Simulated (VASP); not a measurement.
# HgP (P6_3/mmc) in VASP: further runs, part 2 of 2

VASP 6.6.1. The steps go on from the part before.

## 4. Relaxation of shape and atoms at fixed volume, PBEsol (20.46 Å³/atom)

This run uses another cell than the first one, of 20.46 Å³/atom.

File INCAR:

```
SYSTEM = HgP
ALGO = Normal ; EDIFF = 1E-6
EDIFFG = -0.01 ; ENCUT = 600
GGA = PS ; IBRION = 2
ISIF = 4 ; ISMEAR = 0
LASPH = .TRUE. ; LCHARG = .FALSE.
LREAL = .FALSE. ; LWAVE = .FALSE.
NELM = 60 ; NSW = 60
PREC = Accurate ; SIGMA = 0.05
```

File KPOINTS:

```
k-points
0
G
  10 10 6
  0 0 0
```

File POSCAR:

```
HgP
1.0
    3.7001396265      0.0000000000      0.0000000000
   -1.8500698133      3.2044149141      0.0000000000
    0.0000000000      0.0000000000      6.9008838027
Hg P
2 2
Direct
    0.0000000000      0.0000000000      0.0000000000
    0.0000000000      0.0000000000      0.5000000000
    0.3333333333      0.6666666667      0.2500000000
    0.6666666667      0.3333333333      0.7500000000
```

Potentials or basis: VASP PAW PBE potentials, release 64 (Hg, P).

Run with:

```sh
> cat potpaw_PBE.64/Hg/POTCAR potpaw_PBE.64/P/POTCAR > POTCAR
> mpirun -np 1 vasp_std > vasp.out
```

OUTCAR:

```text
SYSTEM = HgP
   EDIFF = 1E-6
   EDIFFG = -0.01
   ENCUT = 600
   GGA = PS
   IBRION = 2
   ISIF = 4
   ISMEAR = 0
   LASPH = .TRUE.
   LREAL = .FALSE.
   NELM = 60
   NSW = 60
   PREC = Accurate

 ion  position               nearest neighbor table
   1  0.000  0.000  0.000-   3 2.75   4 2.75   4 2.75   3 2.75   4 2.75   3 2.75   2 3.45   2 3.45

   2  0.000  0.000  0.500-   3 2.75   4 2.75   4 2.75   3 2.75   4 2.75   3 2.75   1 3.45   1 3.45

   3  0.333  0.667  0.250-   1 2.75   2 2.75   1 2.75   2 2.75   1 2.75   2 2.75
   4  0.667  0.333  0.750-   1 2.75   2 2.75   1 2.75   2 2.75   1 2.75   2 2.75

  LATTYP: Found a hexagonal cell.
 ALAT       =     3.7001396265
 C/A-ratio  =     1.8650333499

  Lattice vectors:

 A1 = (   3.7001396265,   0.0000000000,   0.0000000000)
 A2 = (  -1.8500698133,   3.2044149141,   0.0000000000)
 A3 = (   0.0000000000,   0.0000000000,   6.9008838027)

Analysis of symmetry for initial positions (statically):
=====================================================================
 Subroutine PRICEL returns:
 Original cell was already a primitive cell.

[... 178 lines left out ...]

------------------------ aborting loop because EDIFF is reached ----------------------------------------

  FORCE on cell =-STRESS in cart. coord.  units (eV):
  Direction    XX          YY          ZZ          XY          YZ          ZX
  --------------------------------------------------------------------------------------
  -------------------------------------------------------------------------------------
  Total       -0.5105346     -0.5105346     -0.6049887      0.0000000      0.0000000      0.0000000
  in kB       -9.9968735     -9.9968735    -11.8463974      0.0000000      0.0000000      0.0000000
  external PRESSURE =     -10.6133815 kB  Pullay stress =       0.0000000 kB
[... 63 lines left out ...]
--------------------------------------- Ionic step        3  -------------------------------------------

 number of electron      33.9999998 magnetization

 Free energy of the ion-electron system (eV)
  ---------------------------------------------------
  ext. energy  EPLUGINS =         0.00000000
  ---------------------------------------------------
  free energy    TOTEN  =       -10.63295037 eV

  energy without entropy =      -10.63043036  energy(sigma->0) =      -10.63169037

 E-fermi :   4.2121     XC(G=0): -10.8513

 val. band max:        4.2010097439   @ k =   0.2000   0.1000   0.5000
 cond. band min:       4.2179060998   @ k =   0.2000   0.1000   0.0000
 fundamental gap:      0.0168963559
 Fermi energy:         4.2121491743

 k-point     1 :       0.0000    0.0000    0.0000
  band No.  band energies     occupation
      1      -7.9991      2.00000
      2      -6.1533      2.00000
      3      -3.6715      2.00000
      4      -3.1567      2.00000
      5      -3.1096      2.00000
      6      -3.1096      2.00000
[... 565 lines left out ...]
     20       7.5298      0.00000
     21       8.5076      0.00000

 [... further k-points ...]
[... 5 lines left out ...]
  --------------------------------------------------------------------------------------
  -------------------------------------------------------------------------------------
  Total       -0.5088698     -0.5088698     -0.5301411      0.0000000     -0.0000000     -0.0000000
  in kB       -9.9642746     -9.9642746    -10.3807929      0.0000000     -0.0000000     -0.0000000
  external PRESSURE =     -10.1031140 kB  Pullay stress =       0.0000000 kB
[... 19 lines left out ...]
  FREE ENERGIE OF THE ION-ELECTRON SYSTEM (eV)
  ---------------------------------------------------
  free  energy   TOTEN  =       -10.6329503706 eV

  energy  without entropy=      -10.6304303649  energy(sigma->0) =      -10.63169037

 reached required accuracy - stopping structural energy minimisation
```

OSZICAR:

```text
N       E                     dE             d eps       ncg     rms          rms(c)
DAV:   1     0.251943129294E+03    0.25194E+03   -0.18115E+04  2352   0.170E+03
DAV:   2     0.107039024544E+01   -0.25087E+03   -0.24228E+03  2482   0.371E+02
[... 17 lines left out ...]
   2 F= -.10632796E+02 E0= -.10631531E+02  d E =-.648581E-04
       N       E                     dE             d eps       ncg     rms          rms(c)
DAV:   1    -0.106340507283E+02   -0.12553E-02   -0.72152E-02  2487   0.198E+00    0.169E-01
DAV:   2    -0.106332852018E+02    0.76553E-03   -0.82660E-04  2607   0.287E-01    0.937E-02
DAV:   3    -0.106329458296E+02    0.33937E-03   -0.62556E-04  2577   0.215E-01    0.250E-02
DAV:   4    -0.106329506686E+02   -0.48390E-05   -0.72004E-05  2567   0.865E-02    0.188E-02
DAV:   5    -0.106329503706E+02    0.29793E-06   -0.12611E-06  1687   0.789E-03
   3 F= -.10632950E+02 E0= -.10631690E+02  d E =-.219287E-03
```

It took 1.7 min on 1 thread of Intel Xeon Platinum 8488C (Sapphire Rapids), shared host; peak memory 0.28 GiB.

What came out:

| Property | Result |
| --- | --- |
| Free energy | -10.6330 eV |
| Energy gained by relaxing | 0.1 meV/atom |
| Ionic steps | 3 |
| Pressure after relaxing | -1.0 GPa |
| Band gap on the k mesh | zero (bands 17 and 18 overlap by 2.70 eV) |

Step by step:
| step | energy change (eV) | largest force (eV/Å) | pressure (GPa) | volume (Å³) |
| --- | --- | --- | --- | --- |
| 1 | 0.0000 | 0.0000 | -1.06 | 81.82 |
| 2 | -0.0001 | 0.0000 | -1.04 | 81.82 |
| 3 | -0.0002 | 0.0000 | -1.01 | 81.82 |

Final structure:
```
Hg P
1.0
     3.70577    0.00000    0.00000
    -1.85288    3.20929    0.00000
     0.00000    0.00000    6.87994
Hg P
2 2
Direct
  0.00000 0.00000 0.00000
  0.00000 0.00000 0.50000
  0.33333 0.66667 0.25000
  0.66667 0.33333 0.75000
```

Caveat: the PAW data sets were made with another functional, which shifts forces and pressure a little; spin-orbit coupling is left out, which moves the levels of the heavy elements.

## 5. Relaxation of shape and atoms at fixed volume, PBEsol (20.86 Å³/atom)

This run uses another cell than the first one, of 20.86 Å³/atom.

File INCAR:

```
SYSTEM = HgP
ALGO = Normal
EDIFF = 1E-6
EDIFFG = -0.01
ENCUT = 600
GGA = PS
IBRION = 2
ISIF = 4
ISMEAR = 0
LASPH = .True.
LCHARG = .False.
LREAL = .False.
LWAVE = .False.
NELM = 60
NSW = 60
PREC = Accurate
SIGMA = 0.05
```

File KPOINTS:

```
k-points
0
Gamma
  10 10 6
  0 0 0
```

File POSCAR:

```
HgP
1.0
    3.7306319014      0.0000000000      0.0000000000
   -1.8653159507      3.2308219988      0.0000000000
    0.0000000000      0.0000000000      6.9216447950
Hg P
2 2
Direct
    0.0000000000      0.0000000000      0.0000000000
    0.0000000000      0.0000000000      0.5000000000
    0.3333333333      0.6666666667      0.2500000000
    0.6666666667      0.3333333333      0.7500000000
```

Run with:

```sh
> cat potpaw_PBE.64/Hg/POTCAR potpaw_PBE.64/P/POTCAR > POTCAR
> mpirun -np 1 vasp_std > vasp.out
```

Run time: 1.9 min. Hardware: 1 thread of Intel Xeon Platinum 8488C (Sapphire Rapids), shared host; peak memory 0.28 GiB.

Results (log left out):

| Property | Result |
| --- | --- |
| Free energy | -10.6158 eV |
| Energy gained by relaxing | 0.1 meV/atom |
| Ionic steps | 3 |
| Pressure after relaxing | -2.4 GPa |
| Band gap on the k mesh | zero (bands 17 and 18 overlap by 2.59 eV) |

The path:
```
step  energy change (eV)  largest force (eV/Å)  pressure (GPa)  volume (Å³)
   1              0.0000                0.0000           -2.50        83.43
   2             -0.0001                0.0000           -2.48        83.43
   3             -0.0004                0.0000           -2.44        83.43
```

Final structure:
```
Hg P
1.0
     3.73899    0.00000    0.00000
    -1.86950    3.23806    0.00000
     0.00000    0.00000    6.89072
Hg P
2 2
Direct
  0.00000 0.00000 0.00000
  0.00000 0.00000 0.50000
  0.33333 0.66667 0.25000
  0.66667 0.33333 0.75000
```

Levels at points of the mesh, in eV from the Fermi level:
| k point | band 13 | band 14 | band 15 | band 16 | band 17 | band 18 | band 19 | band 20 | band 21 |
| --- | --- | --- | --- | --- | --- | --- | --- | --- | --- |
| (0.00, 0.00, 0.00) | -5.37 | -0.83 | 0.30 | 0.30 | 0.49 | 1.65 | 1.65 | 4.02 | 6.36 |
| (0.50, 0.00, 0.00) | -4.04 | -3.88 | -3.18 | -2.57 | -1.40 | 1.38 | 2.46 | 3.28 | 3.50 |
| (0.00, 0.00, 0.50) | -4.05 | -4.05 | 0.98 | 0.98 | 0.98 | 0.98 | 3.71 | 3.71 | 6.11 |
| (0.50, 0.00, 0.50) | -4.93 | -4.93 | -0.51 | -0.51 | -0.25 | -0.25 | 0.52 | 0.52 | 5.30 |

Caveat: the PAW data sets were made with another functional, which shifts forces and pressure a little; spin-orbit coupling is left out, which moves the levels of the heavy elements.

## 6. Relaxation of cell and atoms, PBEsol

This run uses another cell than the first one, of 17.15 Å³/atom.

File INCAR:

```
SYSTEM = HgP
PREC = Accurate ; ENCUT = 600
EDIFF = 1E-7 ; ISMEAR = 0
SIGMA = 0.05 ; LREAL = .False.
LASPH = .True. ; NELM = 60
ALGO = Normal ; ISIF = 3
LWAVE = .False. ; LCHARG = .False.
GGA = PS ; IBRION = 2
NSW = 80 ; EDIFFG = -0.01
```

File KPOINTS:

```
regular mesh
0
Gamma
  10 10 6
  0 0 0
```

File POSCAR:

```
HgP
1.0
    3.8447578861      0.0000000000      0.0000000000
   -1.9223789431      3.3296580008      0.0000000000
    0.0000000000      0.0000000000      5.3586512234
Hg P
2 2
Direct
    0.0000000000      0.0000000000      0.0000000000
    0.0000000000      0.0000000000      0.5000000000
    0.3333333333      0.6666666667      0.2500000000
    0.6666666667      0.3333333333      0.7500000000
```

Potentials or basis: VASP PAW PBE potentials, release 64 (Hg, P).

Run with:

```sh
> cat potpaw_PBE.64/Hg/POTCAR potpaw_PBE.64/P/POTCAR > POTCAR
> mpirun -np 1 vasp_std > vasp.out
```

OUTCAR:

```text
SYSTEM = HgP
   PREC = Accurate
   ENCUT = 600
   EDIFF = 1E-7
   ISMEAR = 0
   LREAL = .False.
   LASPH = .True.
   NELM = 60
   ISIF = 3
   GGA = PS
   IBRION = 2
   NSW = 80
   EDIFFG = -0.01

 ion  position               nearest neighbor table
   1  0.000  0.000  0.000-   3 2.59   4 2.59   4 2.59   3 2.59   4 2.59   3 2.59   2 2.68   2 2.68

   2  0.000  0.000  0.500-   3 2.59   4 2.59   4 2.59   3 2.59   4 2.59   3 2.59   1 2.68   1 2.68

   3  0.333  0.667  0.250-   1 2.59   2 2.59   1 2.59   2 2.59   1 2.59   2 2.59
   4  0.667  0.333  0.750-   1 2.59   2 2.59   1 2.59   2 2.59   1 2.59   2 2.59

  LATTYP: Found a hexagonal cell.
 ALAT       =     3.8447578861
 C/A-ratio  =     1.3937551810

  Lattice vectors:

 A1 = (   3.8447578861,   0.0000000000,   0.0000000000)
 A2 = (  -1.9223789431,   3.3296580008,   0.0000000000)
 A3 = (   0.0000000000,   0.0000000000,   5.3586512234)

Analysis of symmetry for initial positions (statically):
[... 188 lines left out ...]
 Fermi energy:         6.6838640460
[... 1268 lines left out ...]
  FREE ENERGIE OF THE ION-ELECTRON SYSTEM (eV)
  ---------------------------------------------------
  free  energy   TOTEN  =       -10.4904457826 eV

  energy  without entropy=      -10.4873797018  energy(sigma->0) =      -10.48891274

[... ionic steps 4 to 13 ...]

--------------------------------------- Ionic step       14  -------------------------------------------

 number of electron      34.0000002 magnetization

------------------------ aborting loop because EDIFF is reached ----------------------------------------
[... 71 lines left out ...]
--------------------------------------- Ionic step       16  -------------------------------------------

 number of electron      34.0000001 magnetization

 Free energy of the ion-electron system (eV)
  ---------------------------------------------------
  ext. energy  EPLUGINS =         0.00000000
  ---------------------------------------------------
  free energy    TOTEN  =       -10.63052736 eV

  energy without entropy =      -10.62794756  energy(sigma->0) =      -10.62923746

 E-fermi :   4.3437     XC(G=0): -10.9123

 val. band max:        4.3342309735   @ k =   0.2000   0.1000   0.5000
 cond. band min:       4.3438807167   @ k =   0.2000   0.1000   0.0000
 fundamental gap:      0.0096497432
 Fermi energy:         4.3437295151
[... 607 lines left out ...]
  FREE ENERGIE OF THE ION-ELECTRON SYSTEM (eV)
  ---------------------------------------------------
  free  energy   TOTEN  =       -10.6305273613 eV

  energy  without entropy=      -10.6279475591  energy(sigma->0) =      -10.62923746

 reached required accuracy - stopping structural energy minimisation
```

OSZICAR:

```text
N       E                     dE             d eps       ncg     rms          rms(c)
DAV:   1     0.270550683585E+03    0.27055E+03   -0.18673E+04  2352   0.174E+03
DAV:   2     0.194084984082E+01   -0.26861E+03   -0.25930E+03  2462   0.395E+02
DAV:   3    -0.104022351351E+02   -0.12343E+02   -0.11986E+02  2878   0.812E+01
DAV:   4    -0.105543988954E+02   -0.15216E+00   -0.15169E+00  2642   0.848E+00
[... 173 lines left out ...]
DAV:   5    -0.106305378452E+02    0.88604E-04   -0.27058E-04  2572   0.204E-01    0.231E-02
DAV:   6    -0.106305280641E+02    0.97811E-05   -0.73208E-05  2407   0.523E-02    0.107E-02
DAV:   7    -0.106305275283E+02    0.53574E-06   -0.39623E-06  2662   0.157E-02    0.422E-03
DAV:   8    -0.106305274330E+02    0.95328E-07   -0.13320E-06  2507   0.100E-02    0.266E-03
DAV:   9    -0.106305273613E+02    0.71757E-07   -0.47192E-07  2328   0.794E-03
  16 F= -.10630527E+02 E0= -.10629237E+02  d E =-.318256E-02
```

It took 10 min on 1 thread of Intel Xeon Platinum 8488C (Sapphire Rapids), shared host; peak memory 0.28 GiB.

Results:

```
Free energy                           : -10.6305 eV
Relaxed volume                        : 20.20 Å³/atom
Relaxed cell                          : a = 3.688 Å, b = 3.688 Å, c = 6.860 Å, α = 90.00°, β = 90.00°, γ = 120.00°
Space group after relaxing (to 0.1 Å) : P6_3/mmc (No. 194)
Energy gained by relaxing             : 309.9 meV/atom
Ionic steps                           : 16
Pressure after relaxing               : 0.0 GPa
Band gap on the k mesh                : zero (bands 17 and 18 overlap by 2.79 eV)
```

The path:
```tsv
step	energy change (eV)	largest force (eV/Å)	pressure (GPa)	volume (Å³)
1	0.0000	0.0000	27.52	68.60
2	-0.3596	0.0000	-10.32	102.06
3	-1.0994	0.0000	-0.87	83.87
4	-1.0999	0.0000	-0.56	83.55
5	-1.0998	0.0000	-0.24	83.23
6	-1.1334	0.0000	-0.07	82.79
7	-1.1837	0.0000	0.88	81.30
8	-1.1906	0.0000	1.31	80.70
9	-1.2014	0.0000	2.35	79.41
10	-1.2243	0.0000	-0.30	81.53
11	-1.2246	0.0000	-0.72	81.91
12	-1.2297	0.0000	-0.80	81.89
13	-1.2354	0.0000	-1.07	81.75
14	-1.2363	0.0000	-1.00	81.81
15	-1.2382	0.0000	0.64	80.19
16	-1.2394	0.0000	-0.01	80.81
```

Final structure:
```
CELL_PARAMETERS angstrom
3.68800 0.00000 0.00000
-1.84400 3.19390 0.00000
0.00000 0.00000 6.86003
ATOMIC_POSITIONS crystal
Hg 0.00000 0.00000 0.00000
Hg 0.00000 0.00000 0.50000
P 0.33333 0.66667 0.25000
P 0.66667 0.33333 0.75000
```

Levels at points of the mesh, in eV from the Fermi level:
```
           k point  band 13  band 14  band 15  band 16  band 17  band 18  band 19  band 20  band 21
(0.00, 0.00, 0.00)    -5.49    -0.96     0.34     0.34     0.68     1.76     1.76     4.13     6.43
(0.50, 0.00, 0.00)    -4.23    -3.83    -3.34    -2.62    -1.44     1.46     2.58     3.37     3.51
(0.00, 0.00, 0.50)    -4.17    -4.17     1.06     1.06     1.06     1.06     3.94     3.94     6.15
(0.50, 0.00, 0.50)    -5.02    -5.02    -0.51    -0.51    -0.25    -0.25     0.48     0.48     5.29
```

Caveat: the volume moved by over 15 % at a fixed basis, so the end points are rough; the PAW data sets were made with another functional, which shifts forces and pressure a little; spin-orbit coupling is left out, which moves the levels of the heavy elements.

## 7. Summary

| task | cell | gap on the mesh (eV) | pressure (GPa) | relaxed volume (Å³/atom) |
| --- | --- | --- | --- | --- |
| relaxation of shape and atoms at fixed volume | relaxed from a = 3.651, b = 3.651, c = 6.809 Å, angles 90.0, 90.0, 120.0°, 4 atoms | none | 2.4 | - |
| relaxation of cell and atoms | relaxed from a = 3.676, b = 3.676, c = 6.855 Å, angles 90.0, 90.0, 120.0°, 4 atoms | none | 0.0 | 20.20 |
| relaxation of shape and atoms at fixed volume | relaxed from a = 3.700, b = 3.700, c = 6.901 Å, angles 90.0, 90.0, 120.0°, 4 atoms | none | -1.0 | - |
| relaxation of shape and atoms at fixed volume | relaxed from a = 3.731, b = 3.731, c = 6.922 Å, angles 90.0, 90.0, 120.0°, 4 atoms | none | -2.4 | - |
| relaxation of cell and atoms | relaxed from a = 3.845, b = 3.845, c = 5.359 Å, angles 90.0, 90.0, 120.0°, 4 atoms | none | 0.0 | 20.20 |

Alike in all rows: level PBEsol; potentials or basis VASP PAW PBE potentials, release 64 (Hg, P); no spin polarisation; k mesh 10 × 10 × 6; cutoff (eV) 600; smearing gaussian 0.05 eV.

Caveats: the PAW data sets were made with another functional, which shifts forces and pressure a little; spin-orbit coupling is left out, which moves the levels of the heavy elements; the volume moved by over 15 % at a fixed basis, so the end points are rough (at least some runs).

Absolute energies hang on the potentials; compare differences alone.

The gap in the log of VASP goes by the Fermi energy; the results here count the filled bands.